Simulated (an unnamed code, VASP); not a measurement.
# TiAl3: VASP beside the unnamed code

File INCAR:

```
SYSTEM = TiAl3
PREC     = Accurate       ! precision mode
ENCUT    = 520            ! plane-wave cutoff, eV
EDIFF    = 1E-6           ! SCF threshold, eV
ISMEAR   = 0              ! smearing method
SIGMA    = 0.1            ! smearing width, eV
LREAL    = Auto         
LASPH    = .True.         ! aspherical terms in the spheres
NELM     = 60             ! most SCF steps
ALGO     = Fast           ! electronic algorithm
ISIF     = 2              ! what is computed and relaxed
LWAVE    = .False.        ! write WAVECAR
LCHARG   = .True.         ! write CHGCAR
GGA      = PE             ! functional
LELF     = .True.         ! ELF
LVHAR    = .True.       
NBANDS   = 56             ! bands
```

The input KPOINTS:

```
regular mesh
0
Gamma
  7 7 7
  0 0 0
```

POSCAR

```
TiAl3
1.0
   -3.9797267091      3.9797267091      3.9797267091
    3.9797267091     -3.9797267091      3.9797267091
    3.9797267091      3.9797267091     -3.9797267091
Ti Al
4 12
Direct
    0.5000000000      0.5000000000      0.0000000000
    0.0000000000      0.0000000000      0.0000000000
    0.0000000000      0.5000000000      0.5000000000
    0.5000000000      0.0000000000      0.5000000000
    0.2500000000      0.2500000000      0.5000000000
    0.7500000000      0.7500000000      0.5000000000
    0.7500000000      0.2500000000      0.0000000000
    0.2500000000      0.7500000000      0.0000000000
    0.2500000000      0.5000000000      0.2500000000
    0.7500000000      0.0000000000      0.2500000000
    0.7500000000      0.5000000000      0.7500000000
    0.2500000000      0.0000000000      0.7500000000
    0.5000000000      0.2500000000      0.2500000000
    0.0000000000      0.7500000000      0.2500000000
    0.0000000000      0.2500000000      0.7500000000
    0.5000000000      0.7500000000      0.7500000000
```

Input for the unnamed code:

```yaml
crystal:
  lattice:
    - [-3.9797267091, 3.9797267091, 3.9797267091]
    - [3.9797267091, -3.9797267091, 3.9797267091]
    - [3.9797267091, 3.9797267091, -3.9797267091]
  atoms:
    - { symbol: Ti, position: [0.5, 0.5, 0.0] }
    - { symbol: Ti, position: [0.0, 0.0, 0.0] }
    - { symbol: Ti, position: [0.0, 0.5, 0.5] }
    - { symbol: Ti, position: [0.5, 0.0, 0.5] }
    - { symbol: Al, position: [0.25, 0.25, 0.5] }
    - { symbol: Al, position: [0.75, 0.75, 0.5] }
    - { symbol: Al, position: [0.75, 0.25, 0.0] }
    - { symbol: Al, position: [0.25, 0.75, 0.0] }
    - { symbol: Al, position: [0.25, 0.5, 0.25] }
    - { symbol: Al, position: [0.75, 0.0, 0.25] }
    - { symbol: Al, position: [0.75, 0.5, 0.75] }
    - { symbol: Al, position: [0.25, 0.0, 0.75] }
    - { symbol: Al, position: [0.5, 0.25, 0.25] }
    - { symbol: Al, position: [0.0, 0.75, 0.25] }
    - { symbol: Al, position: [0.0, 0.25, 0.75] }
    - { symbol: Al, position: [0.5, 0.75, 0.75] }
basis:
  ecutwfc: 420
  xc_grid: 2
kpoints:
  mp_grid: { grid: [7, 7, 7], shift: [0.0, 0.0, 0.0] }
hamiltonian:
  xc: pbe
scf:
  occupations: { method: gaussian, width: 0.1 }
output:
  forces: true
  stress: true
  eigenvalues: true
  write_density: true
  write_potential: true
  elf: true
  volumetric_format: npy
```

Alike in both runs: task single point; functional PBE; k mesh 7 × 7 × 7; occupations gaussian, width 0.1 eV; no spin polarisation.

|  | VASP | unnamed code |
| --- | --- | --- |
| version | VASP 6.6.1 | unnamed code |
| potentials or method | VASP PAW PBE potentials, release 64 (Ti_sv, Al), cutoff 520 eV | scalar-relativistic, plane waves, PAW |
| valence electrons in the cell | 84 | 84 |

```csv
,VASP,unnamed code,unnamed code less VASP
gap on the k mesh at the Fermi level (eV),none,none,-
pressure (GPa),0.0,0.0,-0.03
```

A gap of «none» marks a metal or a gap that the smearing closes.

Time and hardware:

- unnamed code: 8.1 s of wall time on 4 threads of an Intel Xeon at 2.7 GHz, started by `dft run input.yaml --threads 4 --pin off --max-ram 10240MiB --backend cpu --events-out ev --progress --plain --runs-dir out`.

Each time is that of a single run on a shared host, so it is rough. A time includes anything else that the run computed. The unnamed code was a development build. These times show the scale of the cost.
